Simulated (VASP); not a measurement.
# ScAl3 in VASP: single point with r2SCAN

Aim: the single point of ScAl3 with r2SCAN.

All numbers are computed with VASP 6.6.1; they aren't measurements. Logs are shortened: lines on timing, memory, paths and dates and some standing lists are left out, and cuts for length are marked.

## Step 1: The cell of the first run

The cell holds a slab with vacuum, 12 atoms: a = 5.778 Å, b = 5.778 Å, c = 18.718 Å, α = 90.00°, β = 90.00°, γ = 120.00°.

## Step 2: Single point, r2SCAN

POSCAR

```
ScAl3
1.0
    5.7782414568      0.0000000289      0.0000000000
   -2.8891207534      5.0041038763      0.0000000000
    0.0000000000      0.0000000000     18.7179362303
Al Sc
9 3
Direct
    0.4960039144      0.5039960856      0.3683884717
    0.4960039144      0.9920078289      0.3683884717
    0.0079921711      0.5039960856      0.3683884717
    0.1666666673      0.8333333327      0.5000000028
    0.1666666673      0.3333333346      0.5000000028
    0.6666666654      0.8333333327      0.5000000028
    0.8373294104      0.1626705896      0.6316115259
    0.8373294104      0.6746588207      0.6316115259
    0.3253411793      0.1626705896      0.6316115259
    0.0000000000      0.0000000000      0.3761102588
    0.6666666667      0.3333333333      0.4999999911
    0.3333333333      0.6666666667      0.6238897486
```

INCAR.step1

```
ALGO = Normal
DIPOL = 0.5 0.5 0.500
EDIFF = 1E-5
ENCUT = 440
GGA = PE
GGA_COMPAT = False
IDIPOL = 3
ISMEAR = 1
LASPH = True
LCHARG = False
LDIPOL = True
LREAL = False
LWAVE = True
NBANDS = 42
NELM = 120
NELMDL = -8
PREC = Accurate
SIGMA = 0.1
```

INCAR.step2

```
ALGO = Normal
DIPOL = 0.5 0.5 0.500
EDIFF = 1E-6
ENCUT = 440
GGA_COMPAT = False
IDIPOL = 3
ISIF = 2
ISMEAR = 1
ISTART = 1
LASPH = True
LCHARG = True
LDIPOL = True
LELF = True
LMIXTAU = True
LREAL = False
LVACPOTAV = True
LVHAR = True
LWAVE = False
METAGGA = R2SCAN
NBANDS = 42
NELM = 120
PREC = Accurate
SIGMA = 0.1
```

KPOINTS

```
k-points
0
Gamma
  9 9 1
```

Potentials or basis: VASP PAW PBE potentials, release 64 (Al, Sc_sv).

Run with:

```console
$ cat potpaw_PBE.64/Al/POTCAR potpaw_PBE.64/Sc_sv/POTCAR > POTCAR
$ cp INCAR.step1 INCAR
$ mpirun -np 1 vasp_std > vasp.out
$ cp INCAR.step2 INCAR
$ mpirun -np 1 vasp_std > vasp.out
```

OUTCAR:

```text
EDIFF = 1E-6
   ENCUT = 440
   ISIF = 2
   ISMEAR = 1
   ISTART = 1
   LASPH = True
   LREAL = False
   METAGGA = R2SCAN
   NELM = 120
   PREC = Accurate

 ion  position               nearest neighbor table
   1  0.496  0.504  0.368-   2 2.82   3 2.82  10 2.89  10 2.89   2 2.96   3 2.96   6 2.96   5 2.96
                            11 3.00
   2  0.496  0.992  0.368-   1 2.82   3 2.82  10 2.89  10 2.89   1 2.96   3 2.96   4 2.96   6 2.96
                            11 3.00
   3  0.008  0.504  0.368-   2 2.82   1 2.82  10 2.89  10 2.89   2 2.96   1 2.96   4 2.96   5 2.96
                            11 3.00
   4  0.167  0.833  0.500-  10 2.86  12 2.86   5 2.89   6 2.89  11 2.89  11 2.89   5 2.89   6 2.89
                             9 2.96   8 2.96   3 2.96   2 2.96
   5  0.167  0.333  0.500-  10 2.86  12 2.86   4 2.89   6 2.89  11 2.89  11 2.89   4 2.89   6 2.89
                             7 2.96   9 2.96   1 2.96   3 2.96
   6  0.667  0.833  0.500-  10 2.86  12 2.86   5 2.89   4 2.89  11 2.89  11 2.89   5 2.89   4 2.89
                             7 2.96   8 2.96   1 2.96   2 2.96
   7  0.837  0.163  0.632-   8 2.82   9 2.82  12 2.89  12 2.89   8 2.96   9 2.96   6 2.96   5 2.96
                            11 3.00
   8  0.837  0.675  0.632-   7 2.82   9 2.82  12 2.89  12 2.89   7 2.96   9 2.96   4 2.96   6 2.96
                            11 3.00
   9  0.325  0.163  0.632-   8 2.82   7 2.82  12 2.89  12 2.89   8 2.96   7 2.96   4 2.96   5 2.96
                            11 3.00
  10  0.000  0.000  0.376-   5 2.86   4 2.86   6 2.86   3 2.89   2 2.89   1 2.89   1 2.89   3 2.89
                             2 2.89
  11  0.667  0.333  0.500-   6 2.89   5 2.89   4 2.89   4 2.89   6 2.89   5 2.89   2 3.00   3 3.00
                             1 3.00   8 3.00   7 3.00   9 3.00
  12  0.333  0.667  0.624-   4 2.86   5 2.86   6 2.86   9 2.89   8 2.89   7 2.89   7 2.89   9 2.89
                             8 2.89

  LATTYP: Found a hexagonal cell.
 ALAT       =     5.7782414568
 C/A-ratio  =     3.2393828417

  Lattice vectors:

 A1 = (   5.7782414568,   0.0000000289,   0.0000000000)
 A2 = (  -2.8891207534,   5.0041038763,   0.0000000000)
 A3 = (   0.0000000000,   0.0000000000,  18.7179362303)

Analysis of symmetry for initial positions (statically):
=====================================================================
 Subroutine PRICEL returns:
 Original cell was already a primitive cell.

 Routine SETGRP: Setting up the symmetry group for a
 hexagonal supercell.

 Subroutine GETGRP returns: Found 12 space group operations
 (whereof  6 operations were pure point group operations)
 out of a pool of 24 trial point group operations.

The static configuration has the point symmetry C_3v.
 The point group associated with its full space group is D_3d.

Analysis of symmetry for dynamics (positions and initial velocities):
=====================================================================
 Subroutine PRICEL returns:
 Original cell was already a primitive cell.

 Routine SETGRP: Setting up the symmetry group for a
 hexagonal supercell.

 Subroutine GETGRP returns: Found 12 space group operations
 (whereof  6 operations were pure point group operations)
 out of a pool of 24 trial point group operations.

The dynamic configuration has the point symmetry C_3v.
 The point group associated with its full space group is D_3d.

 Subroutine INISYM returns: Found 12 space group operations
 (whereof  6 operations are pure point group operations),
 and found     1 'primitive' translations

----------------------------------------------------------------------------------------

                                     Primitive cell

  volume of cell :     541.2276

  direct lattice vectors                    reciprocal lattice vectors
     5.778241457  0.000000029  0.000000000     0.173063034  0.099917990  0.000000000
    -2.889120753  5.004103876  0.000000000    -0.000000001  0.199835979  0.000000000
     0.000000000  0.000000000 18.717936230     0.000000000  0.000000000  0.053424693

  length of vectors
     5.778241457  5.778241457 18.717936230     0.199835979  0.199835979  0.053424693

  position of ions in fractional coordinates (direct lattice)
     0.496003914  0.503996086  0.368388472
     0.496003914  0.992007829  0.368388472
     0.007992171  0.503996086  0.368388472
     0.166666667  0.833333333  0.500000003
[... 41 lines left out ...]

  Shift w.r.t. Gamma in fractional coordinates (k-lattice)
     0.000000000  0.000000000  0.000000000

 Subroutine IBZKPT returns following result:
 ===========================================

 Found     12 irreducible k-points:

 Following reciprocal coordinates:
            Coordinates               Weight
  0.000000  0.000000  0.000000      1.000000
  0.111111  0.000000  0.000000      6.000000
  0.222222  0.000000  0.000000      6.000000
  0.333333 -0.000000  0.000000      6.000000
  0.444444  0.000000  0.000000      6.000000
  0.111111  0.111111  0.000000      6.000000
  0.222222  0.111111  0.000000     12.000000
  0.333333  0.111111  0.000000     12.000000
  0.444444  0.111111  0.000000      6.000000
  0.222222  0.222222  0.000000      6.000000
  0.333333  0.222222  0.000000     12.000000
  0.333333  0.333333  0.000000      2.000000
   k-points           NKPTS =     12   k-points in BZ     NKDIM =     12   number of bands    NBANDS=     42
   number of dos      NEDOS =    301   number of ions     NIONS =     12
   total plane-waves  NPLWV = 204800
   dimension x,y,z NGX =    40 NGY =   40 NGZ =  128
   dimension x,y,z NGXF=    80 NGYF=   80 NGZF=  256
   ions per type =               9   3
   NGX,Y,Z   is equivalent  to a cutoff of  11.51, 11.51, 11.37 a.u.
   NGXF,Y,Z  is equivalent  to a cutoff of  23.02, 23.02, 22.74 a.u.
 SYSTEM =  unknown system
   PREC   = accura    normal or accurate (medium, high low for compatibility)
   ISTART =      1    job   : 0-new  1-cont  2-samecut
   ICHARG =      0    charge: 1-file 2-atom 10-const
   ISPIN  =      1    spin polarized calculation?
   LNONCOLLINEAR =      F non collinear calculations
   LSORBIT =      F    spin-orbit coupling
   LASPH  =      T    aspherical Exc in radial PAW
   ENCUT  =  440.0 eV  32.34 Ry    5.69 a.u.   9.88  9.88 32.01*2*pi/ulx,y,z
   NELM   =    120;   NELMIN=  2; NELMDL=  0     # of ELM steps
   EDIFF  = 0.1E-05   stopping-criterion for ELM
   LREAL  =      F    real-space projection
   EDIFFG = 0.1E-04   stopping-criterion for IOM
   NSW    =      0    number of steps for IOM
   IBRION =     -1    ionic relax: 0-MD 1-quasi-New 2-CG
   NFREE  =      0    steps in history (QN), initial steepest desc. (CG)
   ISIF   =      2    stress and relaxation
   ISYM   =      2    0-nonsym 1-usesym 2-fastsym
   POTIM  = 0.5000    time-step for ionic-motion
   TEBEG  =    0.0;   TEEND  =   0.0 temperature during run
   PSTRESS=    0.0 pullay stress
   NELECT =      60.0000    total number of electrons
   NUPDOWN=      -1.0000    fix difference up-down
   EMIN   =  10.00;   EMAX   =-10.00  energy-range for DOS
   EFERMI =   0.00;   METHOD = LEGACY
   ISMEAR =     1;   SIGMA  =   0.10  broadening in eV -4-tet -1-fermi 0-gaus
   EFERMI_NEDOS =   21; number of points for ismear=-14 and -15
   IALGO  =     38    algorithm
   IMIX   =      4    mixing-type and parameters
     AMIX     =   0.40;   BMIX     =  1.00
     AMIX_MAG =   1.60;   BMIX_MAG =  1.00
  volume/ion in A,a.u.               =      45.10       304.37
  Fermi-wavevector in a.u.,A,eV,Ry     =   0.786439  1.486155  8.415025  0.618487
  Thomas-Fermi vector in A             =   1.890978
   LORBIT       =      0    0 simple, 1 ext, 2 COOP (PROOUT), +10 PAW based schemes
   METAGGA = R2SCAN    functional components
   LHFCALC =     F    Hartree Fock is set to
   AEXX    =    0.0000 exact exchange contribution
   IVDW    =     0    specifies the selected vdW correction
   LEPSILON=     F    determine dielectric tensor
   LRPA    =     F    only Hartree local field effects (RPA)
 non-spin polarized calculation
 Methfessel and Paxton  Order N= 1 SIGMA  =   0.10
  energy-cutoff  :      440.00
  volume of cell :      541.23
 maximum number of plane-waves:     11364
 NGX is ok and might be reduce to    40
   NGX = 19   NGY = 19   NGZ = 65

 number of electron      60.0000000 magnetization

 dipolmoment           0.000000      0.000000      0.000002 electrons x Angstroem

 Free energy of the ion-electron system (eV)
  ---------------------------------------------------
  ext. energy  EPLUGINS =         0.00000000
  ---------------------------------------------------
  free energy    TOTEN  =       -95.54132109 eV

  energy without entropy =      -95.54532748  energy(sigma->0) =      -95.54265655

 E-fermi :   0.1386     XC(G=0):  -5.1515

 val. band max:        0.1160176973   @ k =   0.1111   0.0000   0.0000
 cond. band min:       0.1662729780   @ k =   0.4444   0.0000   0.0000
 fundamental gap:      0.0502552806
 Fermi energy:         0.1386068602

 k-point     1 :       0.0000    0.0000    0.0000
  band No.  band energies     occupation
      1     -51.2104      2.00000
      2     -51.1013      2.00000
      3     -51.1013      2.00000
      4     -28.9698      2.00000
      5     -28.9307      2.00000
      6     -28.9278      2.00000
[... 529 lines left out ...]
     41       2.7753      0.00000
     42       3.0060      0.00000

------------------------ aborting loop because EDIFF is reached ----------------------------------------

  FORCE on cell =-STRESS in cart. coord.  units (eV):
  Direction    XX          YY          ZZ          XY          YZ          ZX
  --------------------------------------------------------------------------------------
  -------------------------------------------------------------------------------------
  Total       -4.9841747     -4.9841747     -0.0165859     -0.0000000      0.0000000     -0.0000000
  in kB      -14.7544789    -14.7544789     -0.0490987     -0.0000000      0.0000000     -0.0000000
  external PRESSURE =      -9.8526855 kB  Pullay stress =       0.0000000 kB

 VOLUME and BASIS-vectors are now :
 -----------------------------------------------------------------------------
  energy-cutoff  :      440.00
  volume of cell :      541.23
      direct lattice vectors                 reciprocal lattice vectors
     5.778241457  0.000000029  0.000000000     0.173063034  0.099917990  0.000000000
    -2.889120753  5.004103876  0.000000000    -0.000000001  0.199835979  0.000000000
     0.000000000  0.000000000 18.717936230     0.000000000  0.000000000  0.053424693

 POSITION                                       TOTAL-FORCE (eV/Angst)
 -----------------------------------------------------------------------------------
      1.40992      2.52205      6.89547        -0.003915      0.002260      0.002190
     -0.00000      4.96411      6.89547         0.000000     -0.004520      0.002190
     -1.40992      2.52205      6.89547         0.003915      0.002260      0.002190
     -1.44456      4.17009      9.35897         0.000000      0.000000      0.000000
     -0.00000      1.66803      9.35897         0.000000      0.000000      0.000000
      1.44456      4.17009      9.35897         0.000000      0.000000     -0.000000
      4.36832      0.81402     11.82246         0.003915     -0.002260     -0.002190
      2.88912      3.37606     11.82246        -0.000000      0.004520     -0.002190
      1.40992      0.81402     11.82246        -0.003915     -0.002260     -0.002190
      0.00000      0.00000      7.04001         0.000000      0.000000     -0.014288
      2.88912      1.66803      9.35897         0.000000      0.000000      0.000000
     -0.00000      3.33607     11.67793         0.000000      0.000000      0.014288
 -----------------------------------------------------------------------------------
    total drift:                               -0.000009      0.000004      0.000600

  FREE ENERGIE OF THE ION-ELECTRON SYSTEM (eV)
  ---------------------------------------------------
  free  energy   TOTEN  =       -95.5413210852 eV

  energy  without entropy=      -95.5453274793  energy(sigma->0) =      -95.54265655

 vacuum level on the upper side and lower side of the slab         4.381         4.381
```

Run time: 47 min. Hardware: 1 thread of Intel Xeon 8259CL, shared host; peak memory 0.61 GiB.

Results:

```
Free energy            : -95.5413 eV
Largest force          : 0.014 eV/Å
Band gap on the k mesh : zero (bands 30 and 31 overlap by 0.12 eV)
```

Forces on the atoms (eV/Å):
```
Al  -0.004  0.002  0.002
Al   0.000 -0.005  0.002
Al   0.004  0.002  0.002
Al   0.000  0.000  0.000
Al   0.000  0.000  0.000
Al   0.000  0.000  0.000
Al   0.004 -0.002 -0.002
Al   0.000  0.005 -0.002
Al  -0.004 -0.002 -0.002
Sc   0.000  0.000 -0.014
Sc   0.000  0.000  0.000
Sc   0.000  0.000  0.014
```

Caveat: the PAW data sets were made with another functional, which shifts forces and pressure a little.
